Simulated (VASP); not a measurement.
# BaTiO3 in VASP: further runs

BaTiO3 is run at these levels: PBE; tasks: single point.

Everything below comes from runs of VASP 6.6.1. Logs are shortened: lines on timing, memory, paths and dates and some standing lists are left out, and cuts for length are marked.

**1. The cell of the first run**

The cell holds a slab with vacuum, 30 atoms: a = 5.668 Å, b = 8.015 Å, c = 19.085 Å, α = 90.00°, β = 90.00°, γ = 90.00°.

**2. Single point, PBE**

INCAR reads:

```
ALGO = Normal
EDIFF = 1E-6
ENCUT = 520
GGA = PE
ISIF = 2
ISMEAR = -1
LASPH = T
LCHARG = F
LREAL = Auto
LWAVE = F
NBANDS = 141
NELM = 100
PREC = Accurate
SIGMA = 0.05
```

KPOINTS reads:

```
k-points
0
Gamma
  2 2 1
```

POSCAR reads:

```
BaTiO3
1.0
    5.6677180000      0.0000000000      0.0000000000
    0.0000000000      8.0153630000      0.0000000000
    0.0000000000      0.0000000000     19.0846470000
Ba Ti O
6 6 18
Direct
    0.5000072340      0.2499949160      0.0523981397
   -0.0145208354      0.2943721950      0.2149738478
    0.4247035579      0.2567070262      0.3860852129
    0.5000072340      0.7499972241      0.0523981397
    0.0040404269      0.7683370048      0.2148795312
    0.4339312577      0.7732151370      0.4180742772
    0.0000000000      0.0000000000      0.0523981397
    0.4936907588     -0.0058637394      0.2110439873
   -0.0635176274      0.0055144103      0.3907014890
    0.0000000000      0.5000023081      0.0523981397
    0.5002366032      0.5207000606      0.2196163230
   -0.0370519493      0.5286847271      0.3772980449
    0.2499947951      0.0000000000      0.1266410639
    0.7500020290      0.0000000000      0.1266410639
    0.0000000000      0.2499949160      0.0523981397
    0.6839966279      0.0002869490      0.2822740185
    0.2293339224      0.0207102286      0.2600834063
    0.4968137088      0.2826696682      0.2022463397
    0.1639636976      0.0361056636      0.4477054252
    0.7109916196      0.0455500269      0.4476844659
   -0.0187024125      0.2629076188      0.3622807380
    0.2499947951      0.5000023081      0.1266410639
    0.7500020290      0.5000023081      0.1266410639
    0.0000000000      0.7499972241      0.0523981397
    0.7655285602      0.5405120142      0.2746238901
    0.2577051293      0.5469246995      0.2868221770
    0.4976782543      0.7735644661      0.1891677640
    0.1910645519      0.5146491806      0.4347578449
    0.7131265176      0.5059908079      0.4293817957
   -0.0646821172      0.7904695021      0.3670070502
```

Potentials or basis: VASP PAW PBE potentials, release 64 (Ba_sv, Ti_sv, O).

Command:

```sh
> cat potpaw_PBE.64/Ba_sv/POTCAR potpaw_PBE.64/Ti_sv/POTCAR potpaw_PBE.64/O/POTCAR > POTCAR
> mpirun -np 1 vasp_std > vasp.out
```

OUTCAR:

```text
EDIFF = 1E-6
   ENCUT = 520
   GGA = PE
   ISIF = 2
   ISMEAR = -1
   LASPH = T
   LREAL = Auto
   NELM = 100
   PREC = Accurate

 ion  position               nearest neighbor table
   1  0.500  0.250  0.052-  14 2.83  15 2.83  13 2.83  23 2.83  15 2.83  22 2.83  18 2.87   7 3.47
                            10 3.47   7 3.47  10 3.47   8 3.66   4 4.01   4 4.01   2 4.16   2 4.27
   2  0.985  0.294  0.215-  25 2.60  23 2.71  17 2.73  18 2.78  22 2.79  21 2.82  26 2.89  18 2.91
                            15 3.12  16 3.18  14 3.19  13 3.26  11 3.30  11 3.44  10 3.51  12 3.62
   3  0.425  0.257  0.386-  21 2.55  19 2.59  20 2.62  28 2.63  29 2.71  26 3.15  21 3.19  16 3.21
                            17 3.25  12 3.41   9 3.42   9 3.53  12 3.75   6 3.92   2 4.12   6 4.19
   4  0.500  0.750  0.052-  27 2.62  23 2.83  24 2.83  14 2.83  22 2.83  13 2.83  24 2.83  10 3.47
                             7 3.47  10 3.47   7 3.47   8 3.61  11 3.68   1 4.01   1 4.01   5 4.19
   5  0.004  0.768  0.215-  25 2.54  17 2.54  26 2.66  27 2.84  13 2.87  14 2.89  16 2.90  27 2.91
                            30 2.93  22 3.07  23 3.09  24 3.10   8 3.31   8 3.41  11 3.44  11 3.48
   6  0.434  0.773  0.418-  28 2.51  19 2.66  29 2.67  20 2.75  30 2.99  30 3.01  26 3.25  12 3.40
                             9 3.42   9 3.44  12 3.67   3 3.92   3 4.19   5 4.58
   7  0.000  0.000  0.052-  13 2.00  15 2.00  14 2.00  24 2.00   1 3.47   4 3.47   1 3.47   4 3.47
                             5 3.61
   8  0.494  0.994  0.211-  16 1.74  17 1.78  27 1.82  13 2.12  14 2.17  18 2.32   5 3.31   5 3.41
                             4 3.61   1 3.66   2 3.68   2 3.75
   9  0.936  0.006  0.391-  19 1.70  20 1.71  30 1.78  21 2.15   6 3.42   3 3.42   6 3.44   3 3.53

  10  0.000  0.500  0.052-  22 2.00  24 2.00  23 2.00  15 2.00   4 3.47   1 3.47   4 3.47   1 3.47
                             2 3.51   5 3.77
  11  0.500  0.521  0.220-  25 1.84  26 1.89  18 1.94  27 2.11  23 2.28  22 2.28   2 3.30   2 3.44
                             5 3.44   5 3.48   4 3.68
  12  0.963  0.529  0.377-  28 1.70  29 1.74  30 2.11  21 2.15  25 2.26  26 2.41   6 3.40   3 3.41
                             2 3.62   5 3.65   6 3.67   3 3.75
  13  0.250  0.000  0.127-   7 2.00   8 2.12   1 2.83   4 2.83   5 2.87   2 3.26
  14  0.750  0.000  0.127-   7 2.00   8 2.17   1 2.83   4 2.83   5 2.89   2 3.19
  15  0.000  0.250  0.052-   7 2.00  10 2.00   1 2.83   1 2.83   2 3.12
  16  0.684  0.000  0.282-   8 1.74   5 2.90   2 3.18   3 3.21
  17  0.229  0.021  0.260-   8 1.78   5 2.54   2 2.73   3 3.25
  18  0.497  0.283  0.202-  11 1.94   8 2.32   2 2.78   1 2.87   2 2.91
  19  0.164  0.036  0.448-   9 1.70   3 2.59   6 2.66
  20  0.711  0.046  0.448-   9 1.71   3 2.62   6 2.75
  21  0.981  0.263  0.362-   9 2.15  12 2.15   3 2.55   2 2.82   3 3.19
  22  0.250  0.500  0.127-  10 2.00  11 2.28   2 2.79   4 2.83   1 2.83   5 3.07
  23  0.750  0.500  0.127-  10 2.00  11 2.28   2 2.71   4 2.83   1 2.83   5 3.09
  24  0.000  0.750  0.052-  10 2.00   7 2.00   4 2.83   4 2.83   5 3.10
  25  0.766  0.541  0.275-  11 1.84  12 2.26   5 2.54   2 2.60
  26  0.258  0.547  0.287-  11 1.89  12 2.41   5 2.66   2 2.89   3 3.15   6 3.25
  27  0.498  0.774  0.189-   8 1.82  11 2.11   4 2.62   5 2.84   5 2.91
  28  0.191  0.515  0.435-  12 1.70   6 2.51   3 2.63
  29  0.713  0.506  0.429-  12 1.74   6 2.67   3 2.71
[... 192 lines left out ...]
   IMIX   =      4    mixing-type and parameters
     AMIX     =   0.40;   BMIX     =  1.00
     AMIX_MAG =   1.60;   BMIX_MAG =  1.00
  volume/ion in A,a.u.               =      28.90       195.03
  Fermi-wavevector in a.u.,A,eV,Ry     =   1.066940  2.016225 15.488346  1.138361
  Thomas-Fermi vector in A             =   2.202541
   LORBIT       =      0    0 simple, 1 ext, 2 COOP (PROOUT), +10 PAW based schemes
   GGA     = PE    functional components
   LHFCALC =     F    Hartree Fock is set to
   AEXX    =    0.0000 exact exchange contribution
   IVDW    =     0    specifies the selected vdW correction
   LEPSILON=     F    determine dielectric tensor
   LRPA    =     F    only Hartree local field effects (RPA)
 non-spin polarized calculation
  energy-cutoff  :      520.00
  volume of cell :      866.99
 maximum number of plane-waves:     23462
   NGX = 21   NGY = 29   NGZ = 71

 number of electron     239.9999977 magnetization

 Free energy of the ion-electron system (eV)
  ---------------------------------------------------
  ext. energy  EPLUGINS =         0.00000000
  ---------------------------------------------------
  free energy    TOTEN  =      -223.59723852 eV

  energy without entropy =     -223.41044969  energy(sigma->0) =     -223.50384410

 E-fermi :  -0.3490     XC(G=0):  -6.0894

 val. band max:       -0.3618983901   @ k =   0.0000   0.5000   0.0000
 cond. band min:      -0.3435453474   @ k =   0.0000   0.5000   0.0000
 fundamental gap:      0.0183530427
 Fermi energy:        -0.3490345358

 k-point     1 :       0.0000    0.0000    0.0000
  band No.  band energies     occupation
      1     -59.0102      2.00000
      2     -58.9562      2.00000
      3     -56.9949      2.00000
      4     -56.1477      2.00000
      5     -55.7006      2.00000
      6     -55.1758      2.00000
[... 529 lines left out ...]
    131       1.9256      0.00000
    132       2.0028      0.00000
 [bands above 132 left out]

------------------------ aborting loop because EDIFF is reached ----------------------------------------

  FORCE on cell =-STRESS in cart. coord.  units (eV):
  Direction    XX          YY          ZZ          XY          YZ          ZX
  --------------------------------------------------------------------------------------
  -------------------------------------------------------------------------------------
  Total       24.7720629      6.4970101    -14.6715460      1.0524714     -4.5972831      4.3181062
  in kB       45.7780402     12.0062826    -27.1125834      1.9449361     -8.4956433      7.9797326
  external PRESSURE =      10.2239131 kB  Pullay stress =       0.0000000 kB

 VOLUME and BASIS-vectors are now :
 -----------------------------------------------------------------------------
  energy-cutoff  :      520.00
  volume of cell :      866.99
      direct lattice vectors                 reciprocal lattice vectors
     5.667718000  0.000000000  0.000000000     0.176437854  0.000000000  0.000000000
     0.000000000  8.015363000  0.000000000     0.000000000  0.124760413  0.000000000
     0.000000000  0.000000000 19.084647000     0.000000000  0.000000000  0.052398140

 POSITION                                       TOTAL-FORCE (eV/Angst)
 -----------------------------------------------------------------------------------
      2.83390      2.00380      1.00000        -0.049275      0.097648      2.139775
      5.58542      2.35950      4.10270         0.539970     -1.700065      1.084560
      2.40710      2.05760      7.36830         1.048042      0.426908      0.047217
      2.83390      6.01150      1.00000        -0.005702      0.038761      1.741987
      0.02290      6.15850      4.10090        -0.381701      0.517808      0.534557
      2.45940      6.19760      7.97880         0.726044      0.041817     -0.042749
[... 22 lines left out ...]
      4.04180      4.05570      8.19460        -0.762343      0.199691      0.399890
      5.30112      6.33590      7.00420         0.625678     -3.014321     -0.209827
 -----------------------------------------------------------------------------------
    total drift:                                0.011477     -0.005547     -0.012165

  FREE ENERGIE OF THE ION-ELECTRON SYSTEM (eV)
  ---------------------------------------------------
  free  energy   TOTEN  =      -223.5972385219 eV

  energy  without entropy=     -223.4104496878  energy(sigma->0) =     -223.50384410
```

OSZICAR:

```text
N       E                     dE             d eps       ncg     rms          rms(c)
DAV:   1     0.304340597189E+04    0.30434E+04   -0.11632E+05  1224   0.160E+03
DAV:   2     0.172006427132E+03   -0.28714E+04   -0.27917E+04  1460   0.448E+02
DAV:   3    -0.264911691913E+03   -0.43692E+03   -0.43478E+03  1411   0.184E+02
DAV:   4    -0.298987675402E+03   -0.34076E+02   -0.34019E+02  1760   0.510E+01
[... 29 lines left out ...]
DAV:  34    -0.223597229218E+03   -0.13683E-04   -0.24273E-06   856   0.365E-03    0.429E-03
DAV:  35    -0.223597232314E+03   -0.30957E-05   -0.53131E-07   728   0.277E-03    0.366E-03
DAV:  36    -0.223597234701E+03   -0.23869E-05   -0.39811E-07   680   0.169E-03    0.190E-03
DAV:  37    -0.223597237550E+03   -0.28491E-05   -0.51936E-07   744   0.144E-03    0.207E-03
DAV:  38    -0.223597238522E+03   -0.97220E-06   -0.23564E-07   704   0.126E-03
   1 F= -.22359724E+03 E0= -.22350384E+03  d E =-.186789E+00
```

stdout:

```text
POSCAR found type information on POSCAR BaTiO
 POSCAR found :  3 types and      30 ions
 scaLAPACK will be used
 LDA part: xc-table for (Slater+PW92), standard interpolation
 POSCAR, INCAR and KPOINTS ok, starting setup
 FFT: planning ... GRIDC
 FFT: planning ... GRID_SOFT
 FFT: planning ... GRID
 WAVECAR not read
 entering main loop
```

Wall time 26 min (1 thread of AMD EPYC 7R13 (Zen 3), shared host); peak memory 0.88 GiB.

Results:

```yaml
Free_energy: -223.5972 eV
Largest_force: 6.988 eV/Å
Band_gap_on_the_k_mesh: zero (bands 120 and 121 overlap by 0.05 eV)
```

Forces on the atoms (eV/Å):
```
Ba  -0.049  0.098  2.140
Ba   0.540 -1.700  1.085
Ba   1.048  0.427  0.047
Ba  -0.006  0.039  1.742
Ba  -0.382  0.518  0.535
Ba   0.726  0.042 -0.043
Ti   0.166  0.120  6.985
Ti  -0.209  2.421  1.423
Ti  -0.694  3.012 -2.356
Ti  -0.026  0.218  6.889
Ti  -0.442 -0.067  2.016
Ti  -1.557 -0.393 -1.667
O   -1.829  0.555 -4.830
O    1.513  0.621 -3.761
O   -0.010  0.055 -2.100
O    1.385  0.362  0.691
O   -0.656  0.091  0.657
O    0.128  0.386 -0.446
O    2.379 -0.521  1.306
O   -2.012 -0.388  0.999
O   -0.710  0.396 -1.021
O   -1.477  0.312 -3.620
O    1.366  0.359 -3.944
O   -0.009  0.033 -2.114
O   -1.389 -0.667 -0.378
O    1.159 -0.597 -1.314
O   -0.055 -3.029 -0.573
O    1.239  0.112  1.462
O   -0.762  0.200  0.400
O    0.626 -3.014 -0.210
```

Caveat: the k points lie up to 0.55 Å⁻¹ apart; the atoms stand as in a frame of molecular dynamics; there is no dipole correction, which matters where the two faces differ; spin-orbit coupling is left out, which moves the levels of the heavy elements.

(Part 1 of 2 ends here.)

The gap in the log of VASP goes by the Fermi energy; the results here count the filled bands.